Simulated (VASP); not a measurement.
# ZnSe (F-43m) in VASP: single point with r2SCAN+rVV10

Aim: the single point of ZnSe with r2SCAN+rVV10.

Everything below comes from runs of VASP 6.6.1. Logs are shortened: lines on timing, memory, paths and dates and some standing lists are left out, and cuts for length are marked.

## Step 1: The cell of the first run

The structure is cubic, space group F-43m (No. 216). The conventional cell has a = 5.641 Å, b = 5.641 Å, c = 5.641 Å, α = 90.00°, β = 90.00°, γ = 90.00°. Within 3.2 Å of Zn (site symmetry -43m) lie 4 Se at 2.44 Å. Se (site symmetry -43m) has 4 Zn at 2.44 Å within 3.2 Å.

## Step 2: Single point, r2SCAN+rVV10

POSCAR

```
ZnSe
1.0
    0.0000000000      2.8203268196      2.8203268196
    2.8203268196      0.0000000000      2.8203268196
    2.8203268196      2.8203268196      0.0000000000
Zn Se
1 1
Direct
    0.0000000000      0.0000000000      0.0000000000
    0.2500000000      0.2500000000      0.2500000000
```

INCAR.step1

```
SYSTEM = ZnSe
ALGO = Normal
EDIFF = 1E-5
ENCUT = 550
GGA = PE
GGA_COMPAT = .FALSE.
ISMEAR = 0
LASPH = .TRUE.
LCHARG = .FALSE.
LREAL = .FALSE.
LWAVE = .TRUE.
NBANDS = 16
NELM = 120
PREC = Accurate
SIGMA = 0.02
```

INCAR.step2

```
SYSTEM = ZnSe
ALGO = Normal
BPARAM = 11.95
CPARAM = 0.0093
EDIFF = 1E-6
ENCUT = 550
GGA_COMPAT = .FALSE.
ISIF = 2
ISMEAR = 0
ISTART = 1
IVDW_NL = 2
LASPH = .TRUE.
LCHARG = .FALSE.
LMIXTAU = .TRUE.
LREAL = .FALSE.
LUSE_VDW = .TRUE.
LWAVE = .FALSE.
METAGGA = R2SCAN
NBANDS = 16
NELM = 120
PREC = Accurate
SIGMA = 0.02
```

KPOINTS

```
k-points
0
G
  8 8 8
  0 0 0
```

Potentials or basis: VASP PAW PBE potentials, release 64 (Zn, Se).

Run with:

```sh
> cat potpaw_PBE.64/Zn/POTCAR potpaw_PBE.64/Se/POTCAR > POTCAR
> cp INCAR.step1 INCAR
> mpirun -np 1 vasp_std > vasp.out
> cp INCAR.step2 INCAR
> mpirun -np 1 vasp_std > vasp.out
```

OUTCAR:

```text
SYSTEM = ZnSe
   BPARAM = 11.95
   EDIFF = 1E-6
   ENCUT = 550
   ISIF = 2
   ISMEAR = 0
   ISTART = 1
   IVDW_NL = 2
   LASPH = .TRUE.
   LREAL = .FALSE.
   METAGGA = R2SCAN
   NELM = 120
   PREC = Accurate

 ion  position               nearest neighbor table
   1  0.000  0.000  0.000-   2 2.44   2 2.44   2 2.44   2 2.44
   2  0.250  0.250  0.250-   1 2.44   1 2.44   1 2.44   1 2.44

  LATTYP: Found a face centered cubic cell.
 ALAT       =     5.6406536392

  Lattice vectors:

 A1 = (   0.0000000000,   2.8203268196,   2.8203268196)
 A2 = (   2.8203268196,   0.0000000000,   2.8203268196)
 A3 = (   2.8203268196,   2.8203268196,   0.0000000000)

Analysis of symmetry for initial positions (statically):
=====================================================================
 Subroutine PRICEL returns:
 Original cell was already a primitive cell.

 Routine SETGRP: Setting up the symmetry group for a
 face centered cubic supercell.

 Subroutine GETGRP returns: Found 24 space group operations
 (whereof 24 operations were pure point group operations)
 out of a pool of 48 trial point group operations.

The static configuration has the point symmetry T_d .

Analysis of symmetry for dynamics (positions and initial velocities):
=====================================================================
 Subroutine PRICEL returns:
 Original cell was already a primitive cell.

 Routine SETGRP: Setting up the symmetry group for a
 face centered cubic supercell.

 Subroutine GETGRP returns: Found 24 space group operations
 (whereof 24 operations were pure point group operations)
 out of a pool of 48 trial point group operations.

The dynamic configuration has the point symmetry T_d .

 Subroutine INISYM returns: Found 24 space group operations
 (whereof 24 operations are pure point group operations),
 and found     1 'primitive' translations

----------------------------------------------------------------------------------------

                                     Primitive cell

  volume of cell :      44.8671

  direct lattice vectors                    reciprocal lattice vectors
     0.000000000  2.820326820  2.820326820    -0.177284418  0.177284418  0.177284418
     2.820326820  0.000000000  2.820326820     0.177284418 -0.177284418  0.177284418
     2.820326820  2.820326820  0.000000000     0.177284418  0.177284418 -0.177284418

  length of vectors
     3.988544439  3.988544439  3.988544439     0.307065620  0.307065620  0.307065620

  position of ions in fractional coordinates (direct lattice)
     0.000000000  0.000000000  0.000000000
     0.250000000  0.250000000  0.250000000

  ion indices of the primitive-cell ions
   primitive index   ion index
                 1           1
                 2           2

----------------------------------------------------------------------------------------

 KPOINTS: k-points

Automatic generation of k-mesh.
 Grid dimensions read from file:
 generate k-points for:    8    8    8

 Generating k-lattice:

  Cartesian coordinates                     Fractional coordinates (reciprocal lattice)
    -0.022160552  0.022160552  0.022160552     0.125000000  0.000000000  0.000000000
     0.022160552 -0.022160552  0.022160552     0.000000000  0.125000000  0.000000000
     0.022160552  0.022160552 -0.022160552     0.000000000  0.000000000  0.125000000

  Length of vectors
     0.038383203  0.038383203  0.038383203

  Shift w.r.t. Gamma in fractional coordinates (k-lattice)
     0.000000000  0.000000000  0.000000000

 Subroutine IBZKPT returns following result:
 ===========================================

 Found     29 irreducible k-points:

 Following reciprocal coordinates:
            Coordinates               Weight
  0.000000  0.000000  0.000000      1.000000
  0.125000  0.000000  0.000000      8.000000
  0.250000  0.000000  0.000000      8.000000
  0.375000  0.000000  0.000000      8.000000
  0.500000  0.000000  0.000000      4.000000
  0.125000  0.125000  0.000000      6.000000
[... 16 lines left out ...]
  0.500000  0.250000  0.125000     48.000000
 -0.375000  0.250000  0.125000     24.000000
 [... further k-points ...]
   k-points           NKPTS =     29   k-points in BZ     NKDIM =     29   number of bands    NBANDS=     16
   number of dos      NEDOS =    301   number of ions     NIONS =      2
   total plane-waves  NPLWV =  32768
   dimension x,y,z NGX =    32 NGY =   32 NGZ =   32
   dimension x,y,z NGXF=    64 NGYF=   64 NGZF=   64
   ions per type =               1   1
   NGX,Y,Z   is equivalent  to a cutoff of  13.34, 13.34, 13.34 a.u.
   NGXF,Y,Z  is equivalent  to a cutoff of  26.68, 26.68, 26.68 a.u.
 SYSTEM =  ZnSe
   PREC   = accura    normal or accurate (medium, high low for compatibility)
   ISTART =      1    job   : 0-new  1-cont  2-samecut
   ICHARG =      0    charge: 1-file 2-atom 10-const
   ISPIN  =      1    spin polarized calculation?
   LNONCOLLINEAR =      F non collinear calculations
   LSORBIT =      F    spin-orbit coupling
   LASPH  =      T    aspherical Exc in radial PAW
   ENCUT  =  550.0 eV  40.42 Ry    6.36 a.u.   7.63  7.63  7.63*2*pi/ulx,y,z
   NELM   =    120;   NELMIN=  2; NELMDL=  0     # of ELM steps
   EDIFF  = 0.1E-05   stopping-criterion for ELM
   LREAL  =      F    real-space projection
   EDIFFG = 0.1E-04   stopping-criterion for IOM
   NSW    =      0    number of steps for IOM
   IBRION =     -1    ionic relax: 0-MD 1-quasi-New 2-CG
   NFREE  =      0    steps in history (QN), initial steepest desc. (CG)
   ISIF   =      2    stress and relaxation
   ISYM   =      2    0-nonsym 1-usesym 2-fastsym
   POTIM  = 0.5000    time-step for ionic-motion
   TEBEG  =    0.0;   TEEND  =   0.0 temperature during run
   PSTRESS=    0.0 pullay stress
   NELECT =      18.0000    total number of electrons
   NUPDOWN=      -1.0000    fix difference up-down
   EMIN   =  10.00;   EMAX   =-10.00  energy-range for DOS
   EFERMI =   0.00;   METHOD = LEGACY
   ISMEAR =     0;   SIGMA  =   0.02  broadening in eV -4-tet -1-fermi 0-gaus
   EFERMI_NEDOS =   21; number of points for ismear=-14 and -15
   IALGO  =     38    algorithm
   IMIX   =      4    mixing-type and parameters
     AMIX     =   0.40;   BMIX     =  1.00
     AMIX_MAG =   1.60;   BMIX_MAG =  1.00
  volume/ion in A,a.u.               =      22.43       151.39
  Fermi-wavevector in a.u.,A,eV,Ry     =   1.207414  2.281682 19.835236  1.457849
  Thomas-Fermi vector in A             =   2.343052
   LORBIT       =      0    0 simple, 1 ext, 2 COOP (PROOUT), +10 PAW based schemes
   METAGGA = R2SCAN    functional components
   LHFCALC =     F    Hartree Fock is set to
   AEXX    =    0.0000 exact exchange contribution
   IVDW_NL    =     2    kernel type
   BPARAM     =11.9500
   IVDW    =     0    specifies the selected vdW correction
   LEPSILON=     F    determine dielectric tensor
   LRPA    =     F    only Hartree local field effects (RPA)
 non-spin polarized calculation
 Gauss-broadening in eV      SIGMA  =   0.02
  energy-cutoff  :      550.00
  volume of cell :       44.87
 maximum number of plane-waves:      1363
 NGX is ok and might be reduce to    32

 number of electron      17.9999985 magnetization

 Free energy of the ion-electron system (eV)
  ---------------------------------------------------
  ext. energy  EPLUGINS =         0.00000000
  ---------------------------------------------------
  free energy    TOTEN  =       -24.37679628 eV

  energy without entropy =      -24.37679628  energy(sigma->0) =      -24.37679628

 E-fermi :   1.5252     XC(G=0): -10.0534

 val. band max:        1.4153294949   @ k =   0.0000   0.0000   0.0000
 cond. band min:       3.2989657825   @ k =   0.0000   0.0000   0.0000
 fundamental gap:      1.8836362875
 Fermi energy:         1.5251681327

 k-point     1 :       0.0000    0.0000    0.0000
  band No.  band energies     occupation
      1     -12.4026      2.00000
      2      -5.3245      2.00000
      3      -5.3245      2.00000
      4      -5.3245      2.00000
      5      -4.9011      2.00000
      6      -4.9011      2.00000
[... 8 lines left out ...]
     15      13.4523      0.00000
     16      13.4523      0.00000

 k-point     2 :       0.1250    0.0000    0.0000
  band No.  band energies     occupation
      1     -12.2951      2.00000
      2      -5.3169      2.00000
      3      -5.3071      2.00000
      4      -5.3071      2.00000
      5      -4.9025      2.00000
      6      -4.9025      2.00000
[... 8 lines left out ...]
     15      12.6297      0.00000
     16      12.8763      0.00000

 k-point     3 :       0.2500    0.0000    0.0000
  band No.  band energies     occupation
      1     -12.0156      2.00000
      2      -5.2685      2.00000
      3      -5.2685      2.00000
      4      -5.2579      2.00000
      5      -4.9012      2.00000
      6      -4.9012      2.00000
[... 8 lines left out ...]
     15      12.3971      0.00000
     16      12.6688      0.00000

 k-point     4 :       0.3750    0.0000    0.0000
  band No.  band energies     occupation
      1     -11.7008      2.00000
      2      -5.2365      2.00000
      3      -5.2365      2.00000
      4      -5.0492      2.00000
      5      -4.8907      2.00000
      6      -4.8907      2.00000
[... 8 lines left out ...]
     15      13.6104      0.00000
     16      13.6105      0.00000

 k-point     5 :       0.5000    0.0000    0.0000
  band No.  band energies     occupation
      1     -11.5572      2.00000
      2      -5.2258      2.00000
      3      -5.2257      2.00000
      4      -4.8830      2.00000
      5      -4.8829      2.00000
      6      -4.7421      2.00000
[... 8 lines left out ...]
     15      15.2650      0.00000
     16      15.2650      0.00000

 k-point     6 :       0.1250    0.1250    0.0000
  band No.  band energies     occupation
      1     -12.2592      2.00000
      2      -5.3328      2.00000
      3      -5.2920      2.00000
      4      -5.2920      2.00000
      5      -4.9132      2.00000
      6      -4.8934      2.00000
[... 8 lines left out ...]
     15      13.3509      0.00000
     16      13.6848      0.00000

 k-point     7 :       0.2500    0.1250    0.0000
  band No.  band energies     occupation
      1     -12.0361      2.00000
      2      -5.3137      2.00000
      3      -5.2514      2.00000
      4      -5.2476      2.00000
      5      -4.9192      2.00000
      6      -4.8867      2.00000
[... 8 lines left out ...]
     15      13.5460      0.00000
     16      14.1770      0.00000

 k-point     8 :       0.3750    0.1250    0.0000
  band No.  band energies     occupation
      1     -11.7283      2.00000
      2      -5.2516      2.00000
      3      -5.2143      2.00000
      4      -5.1326      2.00000
      5      -4.9005      2.00000
      6      -4.8796      2.00000
[... 8 lines left out ...]
     15      13.7905      0.00000
     16      14.3815      0.00000

 k-point     9 :       0.5000    0.1250    0.0000
  band No.  band energies     occupation
      1     -11.5197      2.00000
      2      -5.2242      2.00000
      3      -5.2006      2.00000
      4      -4.9326      2.00000
      5      -4.8807      2.00000
      6      -4.7645      2.00000
[... 8 lines left out ...]
     15      14.6260      0.00000
     16      15.2762      0.00000
[... 172 lines left out ...]
 k-point    19 :       0.5000    0.3750    0.0000
  band No.  band energies     occupation
      1     -11.3166      2.00000
      2      -5.2580      2.00000
      3      -5.0728      2.00000
      4      -5.0509      2.00000
      5      -4.8584      2.00000
      6      -4.7379      2.00000
[... 8 lines left out ...]
     15      15.7562      0.00000
     16      16.5459      0.00000

 k-point    20 :      -0.3750    0.3750    0.0000
  band No.  band energies     occupation
      1     -11.2910      2.00000
      2      -5.2210      2.00000
      3      -5.0945      2.00000
      4      -4.9898      2.00000
      5      -4.8784      2.00000
      6      -4.6292      2.00000
[... 8 lines left out ...]
     15      14.0567      0.00000
     16      17.6994      0.00000

 k-point    21 :       0.5000    0.5000    0.0000
  band No.  band energies     occupation
      1     -11.2692      2.00000
      2      -5.2792      2.00000
      3      -5.0467      2.00000
      4      -5.0467      2.00000
      5      -4.8488      2.00000
      6      -4.7192      2.00000
[... 8 lines left out ...]
     15      16.0396      0.00000
     16      16.5616      0.00000

 k-point    22 :       0.3750    0.2500    0.1250
  band No.  band energies     occupation
      1     -11.7965      2.00000
      2      -5.2768      2.00000
      3      -5.2115      2.00000
      4      -5.1838      2.00000
      5      -4.9174      2.00000
      6      -4.8753      2.00000
[... 8 lines left out ...]
     15      14.3753      0.00000
     16      15.6366      0.00000

 k-point    23 :       0.5000    0.2500    0.1250
  band No.  band energies     occupation
      1     -11.5333      2.00000
      2      -5.2180      2.00000
      3      -5.1835      2.00000
      4      -5.0372      2.00000
      5      -4.8890      2.00000
      6      -4.8418      2.00000
[... 8 lines left out ...]
     15      14.7801      0.00000
     16      15.8102      0.00000

 k-point    24 :      -0.3750    0.2500    0.1250
  band No.  band energies     occupation
      1     -11.4159      2.00000
      2      -5.2075      2.00000
      3      -5.1679      2.00000
      4      -4.9395      2.00000
      5      -4.8952      2.00000
      6      -4.6891      2.00000
[... 8 lines left out ...]
     15      14.8391      0.00000
     16      15.7599      0.00000

 [... further k-points ...]
[... 5 lines left out ...]
  --------------------------------------------------------------------------------------
  -------------------------------------------------------------------------------------
  Total        0.0631711      0.0631711      0.0631711      0.0000000      0.0000000     -0.0000000
  in kB        2.2557990      2.2557990      2.2557990      0.0000000      0.0000000     -0.0000000
  external PRESSURE =       2.2557990 kB  Pullay stress =       0.0000000 kB

 VOLUME and BASIS-vectors are now :
 -----------------------------------------------------------------------------
  energy-cutoff  :      550.00
  volume of cell :       44.87
      direct lattice vectors                 reciprocal lattice vectors
     0.000000000  2.820326820  2.820326820    -0.177284418  0.177284418  0.177284418
     2.820326820  0.000000000  2.820326820     0.177284418 -0.177284418  0.177284418
     2.820326820  2.820326820  0.000000000     0.177284418  0.177284418 -0.177284418

 POSITION                                       TOTAL-FORCE (eV/Angst)
 -----------------------------------------------------------------------------------
      0.00000      0.00000      0.00000        -0.000000     -0.000000      0.000000
      1.41016      1.41016      1.41016         0.000000      0.000000     -0.000000
 -----------------------------------------------------------------------------------
    total drift:                               -0.000000     -0.000000     -0.000000

  FREE ENERGIE OF THE ION-ELECTRON SYSTEM (eV)
  ---------------------------------------------------
  free  energy   TOTEN  =       -24.3767962809 eV

  energy  without entropy=      -24.3767962809  energy(sigma->0) =      -24.37679628
```

Run time: 3.3 min. Hardware: 1 thread of Intel Xeon 8481C, shared host; peak memory 0.32 GiB.

What came out:

```
Free energy            : -24.3768 eV
Pressure               : 0.2 GPa
Band gap on the k mesh : 1.88 eV
```

Caveat: the PAW data sets were made with another functional, which shifts forces and pressure a little.
